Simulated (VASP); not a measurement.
A run of VASP 6.6.1 is set up as follows.

The input POSCAR:

```
InGaAs2
1.0
    4.2250012014      0.0000000000      0.0000000000
    0.0000000000      4.2250012014      0.0000000000
    0.0000000000      0.0000000000      5.9621480000
In Ga As
1 1 2
Direct
    0.0040767524     -0.0054320850      0.4747773610
    0.4909134312      0.5131782785      0.0103277954
    0.4870432845      0.0096174716      0.7658342088
    0.0179665318      0.4826363348      0.2490606347
```

The input INCAR.step1:

```
  ALGO = Normal
  EDIFF = 1E-5
  ENCUT = 550
  GGA = PE
  GGA_COMPAT = False
  ISMEAR = 0
  LASPH = True
  LCHARG = False
  LREAL = False
  LWAVE = True
  NBANDS = 26
  NELM = 120
  PREC = Accurate
  SIGMA = 0.03
```

INCAR.step2

```
  ALGO = Normal
  EDIFF = 1E-6
  ENCUT = 550
  GGA_COMPAT = False
  ISIF = 2
  ISMEAR = 0
  ISTART = 1
  LASPH = True
  LCHARG = True
  LELF = True
  LMIXTAU = True
  LREAL = False
  LVHAR = True
  LWAVE = False
  METAGGA = R2SCAN
  NBANDS = 26
  NELM = 120
  PREC = Accurate
  SIGMA = 0.03
```

Contents of KPOINTS:

```
k-points
0
Gamma
  8 8 6
```

Potentials or basis: VASP PAW PBE potentials, release 64 (In_d, Ga_d, As).

Run with:

```bash
$ cat potpaw_PBE.64/In_d/POTCAR potpaw_PBE.64/Ga_d/POTCAR potpaw_PBE.64/As/POTCAR > POTCAR
$ cp INCAR.step1 INCAR
$ mpirun -np 1 vasp_std > vasp.out
$ cp INCAR.step2 INCAR
$ mpirun -np 1 vasp_std > vasp.out
```

**Question.** What does it give for the band gap on the k mesh?

**Answer.** 0.08 eV (least direct gap 0.19 eV).

**Question.** Estimate the largest force.

**Answer.** 2.161 eV/Å.

**Question.** What does it give for the pressure?

**Answer.** -1.2 GPa.

Stress tensor (GPa, compression positive):
```
-3.44  0.16 -0.31
 0.16  1.21 -1.01
-0.31 -1.01 -1.50
```

Caveat: the cell differs from its parent crystal (atoms moved at random); the PAW data sets were made with another functional, which shifts forces and pressure a little; spin-orbit coupling is left out, which moves the levels of the heavy elements. A k mesh can miss the band edges.

The r2SCAN single point behind this (4 atoms in its input) took 33 min (wall time) on one MPI rank of Intel Xeon 8259CL. The host was shared, so the time is rough.
